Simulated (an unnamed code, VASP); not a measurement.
**SbRh: VASP beside the unnamed code**

The input INCAR:

```
ALGO = Normal ; EDIFF = 1E-7
EDIFFG = -0.04 ; ENCUT = 500
GGA = PE ; GGA_COMPAT = F
IBRION = 2 ; ISIF = 3
ISMEAR = 0 ; LASPH = T
LCHARG = F ; LREAL = F
LWAVE = F ; NELM = 120
NELMIN = 4 ; NSW = 90
PREC = Accurate ; SIGMA = 0.1
```

KPOINTS

```
k-points
0
Gamma
  6 6 6
```

File POSCAR:

```
SbRh
1.0
    3.3086626488      0.0000000000      0.0000000000
    0.0000000000      3.3086626488      0.0000000000
    0.0000000000      0.0000000000      3.3086626488
Sb Rh
1 1
Direct
    0.5000000000      0.5000000000      0.5000000000
    0.0000000000      0.0000000000      0.0000000000
```

Input for the unnamed code:

```yaml
crystal:
  lattice:
    - [3.3086626488, 0.0, 0.0]
    - [0.0, 3.3086626488, 0.0]
    - [0.0, 0.0, 3.3086626488]
  atoms:
    - { symbol: Sb, position: [0.5, 0.5, 0.5] }
    - { symbol: Rh, position: [0.0, 0.0, 0.0] }
basis:
  ecutwfc: 420
kpoints:
  mp_grid: { grid: [6, 6, 6] }
hamiltonian:
  xc: pbe
scf:
  occupations: { method: gaussian, width: 0.1 }
  lower_state_search: "off"
output:
  forces: true
  stress: true
  eigenvalues: true
relax:
  adjacent_minimum: "off"
  f_tol: 0.04
  max_steps: 70
  cell: { stress_tol: 0.4 }
```

Alike in both runs: task relaxation of cell and atoms; functional PBE; k mesh 6 × 6 × 6; occupations gaussian, width 0.1 eV; no spin polarisation.

|  | VASP | unnamed code |
| --- | --- | --- |
| version | VASP 6.6.1 | unnamed code |
| potentials or method | VASP PAW PBE potentials, release 64 (Sb, Rh_pv) | scalar-relativistic, plane waves, PAW |
| plane-wave cutoff (eV) | 500 | 420 |
| valence electrons in the cell | 20 | 32 |

```tsv
	VASP	unnamed code	unnamed code less VASP
gap on the k mesh at the Fermi level, each at its own relaxed structure (eV)	none	none	-
relaxed volume (Å³/atom)	18.28	18.32	+0.035
relaxed length of the cell vector where the two differ most in proportion (Å)	3.319	3.321	+0.0021
```

A gap of «none» marks a metal or a gap that the smearing closes. VASP's potentials hold 20 valence electrons a cell and the unnamed code's 32, so a difference there can come from the potentials and not from the codes.

Spin-orbit coupling is off throughout.

Cost of the runs:

|  | VASP | unnamed code |
| --- | --- | --- |
| wall time | not given | 3.6 s |
| run on | 1 core | 1 thread |
| processor | Intel Xeon 8481C | Intel Xeon Platinum 8488C (Sapphire Rapids) |
| launch command | `mpirun -np 1 vasp_std > vasp.out` | `dft run input.yaml --threads 1 --pin off --max-ram 2048MiB --backend cpu --events-out ev --progress --plain --runs-dir out` |

Each time is that of a single run on a host shared with other jobs, which can slow it. The unnamed code's time covers its whole relaxation, of 4 steps. The unnamed code was a development build.
